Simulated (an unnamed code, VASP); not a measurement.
## One calculation of Ti, two programs

```
CELL_PARAMETERS angstrom
4.75670 0.00000 0.00000
-2.37835 4.11943 0.00000
0.00000 0.00000 2.93943
ATOMIC_POSITIONS crystal
Ti 0.00000 0.00000 0.00000
Ti 0.33333 0.66667 0.50000
Ti 0.66667 0.33333 0.50000
```

Alike in both runs: task single point; functional PBE; k mesh 11 × 11 × 15; occupations fermi-dirac, width 0.05 eV; collinear spin.

```csv
,VASP,unnamed code
version,VASP 6.6.1,unnamed code
potentials or method,"VASP PAW PBE potentials, release 64 (Ti_sv)","plane waves (420 eV) with PAW, scalar-relativistic"
plane-wave cutoff (eV),520,420
valence electrons in the cell,36,36
```

```csv
,VASP,unnamed code,unnamed code less VASP
pressure (GPa),-10.4,-10.3,+0.12
"traceless stress, the component that is largest in VASP (GPa)",-0.23,-0.23,-0.005
net moment per atom (μB),0.00,0.00,0.000
```

The unnamed code's warnings: seeded moment not kept.
